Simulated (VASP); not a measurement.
## MnB6: relaxation of cell and atoms with PBE

MnB6:

```
CELL_PARAMETERS angstrom
-0.07964 -0.04665 3.57297
-2.96947 2.39742 0.00559
-2.92207 -2.34005 0.06926
ATOMIC_POSITIONS crystal
Mn 0.98068 0.99066 0.03876
B 0.75436 0.57467 0.92796
B 0.22842 0.11499 0.42527
B 0.26441 0.44421 0.09662
B 0.77679 0.91277 0.54685
B 0.50421 0.77262 0.18827
B 0.49113 0.19007 0.77628
```

```json
{
  "Program": "VASP 6.6.1",
  "Task": "relaxation of cell and atoms",
  "Functional": "PBE",
  "Potentials or basis": "VASP PAW PBE potentials, release 64 (Mn_pv, B)",
  "Cutoff": "600 eV",
  "k mesh": "6 × 6 × 6",
  "Occupations": "gaussian, width 0.2 eV",
  "Spin": "no spin polarisation",
  "Dipole correction": "no",
  "Further INCAR settings": "ALGO = Normal; EDIFF = 1e-06; IBRION = 2; EDIFFG = -0.025; NSW = 80; ISIF = 3"
}
```

* Relaxed volume: 7.43 Å³/atom
* Relaxed cell: a = 3.602 Å, b = 3.834 Å, c = 3.834 Å, α = 79.18°, β = 89.57°, γ = 89.59°
* Space group after relaxing (to 0.1 Å): C2/m (No. 12)
* Energy gained by relaxing: 267.9 meV/atom
* Ionic steps: 15
* Pressure after relaxing: 0.1 GPa
* Largest force after relaxing: 0.019 eV/Å
* Band gap on the k mesh: zero (an odd number of electrons rules out a gap without spin polarisation)

Forces in eV/Å, atoms in the order of the input:
```
Mn   0.015  0.009 -0.006
B    0.002 -0.008 -0.002
B   -0.003  0.001 -0.008
B   -0.001  0.009  0.003
B   -0.003 -0.012 -0.003
B   -0.003 -0.014  0.007
B   -0.006  0.015  0.010
```

Stress tensor (GPa, compression positive):
```
 0.22  0.04 -0.03
 0.04  0.02  0.06
-0.03  0.06  0.08
```

The path:
| step | energy change (eV) | largest force (eV/Å) | pressure (GPa) | volume (Å³) |
| --- | --- | --- | --- | --- |
| 1 | 0.0000 | 5.3691 | 24.91 | 49.83 |
| 2 | -0.9463 | 2.3267 | -20.65 | 58.16 |
| 3 | -1.6221 | 1.6020 | -9.67 | 54.21 |
| 4 | -1.6229 | 1.5985 | -9.31 | 54.12 |
| 5 | -1.8042 | 0.8876 | 3.77 | 51.64 |
| 6 | -1.8269 | 0.5544 | 0.11 | 52.22 |
| 7 | -1.8624 | 0.2636 | 0.22 | 52.07 |
| 8 | -1.8649 | 0.3093 | 0.27 | 52.02 |
| 9 | -1.8718 | 0.2003 | -0.12 | 52.06 |
| 10 | -1.8718 | 0.2038 | -0.11 | 52.06 |
| 11 | -1.8743 | 0.0605 | 0.00 | 52.04 |
| 12 | -1.8743 | 0.0606 | 0.03 | 52.04 |
| 13 | -1.8748 | 0.0396 | -0.08 | 52.05 |
| 14 | -1.8748 | 0.0374 | -0.13 | 52.05 |
| 15 | -1.8750 | 0.0192 | 0.11 | 52.01 |

Final structure:
```
CELL_PARAMETERS angstrom
-0.03450 -0.00064 3.60201
-2.95470 2.44394 -0.00056
-2.95432 -2.44306 0.00011
ATOMIC_POSITIONS crystal
Mn 0.99998 0.00000 0.00023
B 0.75307 0.53774 0.92183
B 0.24716 0.07788 0.46240
B 0.24681 0.46228 0.07810
B 0.75314 0.92226 0.53740
B 0.49989 0.78631 0.21360
B 0.49994 0.21352 0.78645
```

Levels at points of the mesh, in eV from the Fermi level:
| k point | band 12 | band 13 | band 14 | band 15 | band 16 | band 17 | band 18 | band 19 |
| --- | --- | --- | --- | --- | --- | --- | --- | --- |
| (0.00, 0.00, 0.00) | -4.14 | -3.40 | -3.38 | -1.40 | 0.66 | 2.77 | 3.11 | 3.69 |
| (0.50, 0.00, 0.00) | -3.66 | -3.34 | -2.67 | -1.21 | 0.42 | 1.13 | 1.76 | 2.52 |
| (0.00, 0.50, 0.00) | -4.06 | -2.83 | -2.42 | -2.26 | 0.08 | 1.94 | 2.61 | 3.64 |
| (0.50, 0.50, 0.00) | -3.12 | -2.21 | -2.07 | -1.43 | -0.51 | 0.56 | 1.89 | 2.87 |
| (0.00, 0.00, 0.50) | -4.06 | -2.83 | -2.42 | -2.27 | 0.09 | 1.94 | 2.61 | 3.64 |
| (0.50, 0.00, 0.50) | -3.12 | -2.21 | -2.07 | -1.43 | -0.51 | 0.56 | 1.89 | 2.86 |
| (0.00, 0.50, 0.50) | -3.72 | -3.24 | -2.62 | -0.70 | -0.20 | 0.93 | 3.55 | 3.66 |
| (0.50, 0.50, 0.50) | -2.71 | -1.64 | -1.42 | -0.86 | -0.72 | 0.83 | 3.38 | 3.39 |

It took 8.8 min on 1 thread of AMD EPYC 9R45 96-Core Processor (Zen 5), with other jobs on the host, peak memory 0.23 GiB.

Caveat: the run has no spin polarisation. Spin polarisation is off, so any magnetic state and its effect on volume and gap are missing.
